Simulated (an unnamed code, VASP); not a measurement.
## W in VASP and in the unnamed code

File INCAR:

```
SYSTEM = W
PREC = Accurate ; ENCUT = 520
EDIFF = 1E-7 ; ISMEAR = 0
SIGMA = 0.15 ; LREAL = .FALSE.
LASPH = .TRUE. ; NELM = 80
ALGO = Fast ; ISIF = 2
LWAVE = .FALSE. ; LCHARG = .FALSE.
NBANDS = 13
```

The input KPOINTS:

```
regular mesh
0
G
  20 20 20
  0 0 0
```

The input POSCAR:

```
W
1.0
   -1.7248858355      1.6151203733      1.6151203733
    1.6151203733     -1.7248858355      1.6151203733
    1.6151203733      1.6151203733     -1.7248858355
W
1
Direct
    0.0000000000      0.0000000000      0.0000000000
```

Input for the unnamed code:

```yaml
crystal:
  lattice:
    - [-1.7248858355, 1.6151203733, 1.6151203733]
    - [1.6151203733, -1.7248858355, 1.6151203733]
    - [1.6151203733, 1.6151203733, -1.7248858355]
  atoms:
    - { symbol: W, position: [0.0, 0.0, 0.0] }
basis:
  ecutwfc: 420
kpoints:
  mp_grid: { grid: [20, 20, 20] }
hamiltonian:
  xc: lda
  pseudopotentials: { kind: paw, paw: { folder: soft_1 } }
scf:
  occupations: { method: gaussian, width: 0.15 }
output:
  forces: true
  stress: true
  eigenvalues: true
```

Change from the starting cell: equal engineering shear yz, xz and xy -0.0700, equal normal strain along x, y and z +0.0300.

Alike in both runs: task single point; functional LDA; k mesh 20 × 20 × 20; occupations gaussian, width 0.15 eV; no spin polarisation.

|  | VASP | unnamed code |
| --- | --- | --- |
| version | VASP 6.6.1 | unnamed code |
| potentials or method | VASP PAW LDA potentials, release 64 (W_sv) | scalar-relativistic, plane waves, PAW |
| plane-wave cutoff (eV) | 520 | 420 |
| valence electrons in the cell | 14 | 14 |

The unnamed code gave:

| Item | Value |
| --- | --- |
| gap on the k mesh at the Fermi level (eV) | none |
| pressure (GPa) | -21.4 |
| traceless stress, the component that is largest in VASP (GPa) | 10.07 |

Q: What did VASP give for the same quantities?

A: gap on the k mesh at the Fermi level (eV): none; pressure (GPa): -20.0; traceless stress, the component that is largest in VASP (GPa): 10.29.

The unnamed code warns that its potentials were made for another functional, while VASP's fit it. LDA's correlation is that of Perdew and Zunger in VASP and of Perdew and Wang (1992) in the unnamed code. A gap of «none» marks a metal or a gap that the smearing closes.

Neither program's run includes spin-orbit coupling.

Time and hardware:

- unnamed code: 9.3 s of wall time on 1 thread of an Arm Neoverse V1, started by `dft run input.yaml --threads 1 --pin off --max-ram 2048MiB --backend cpu --events-out ev --progress --plain --runs-dir out`.

Each run was timed once on a host shared with other jobs, which can slow it. A time includes anything else that the run computed. The unnamed code was a development build. These times show the scale of the cost.
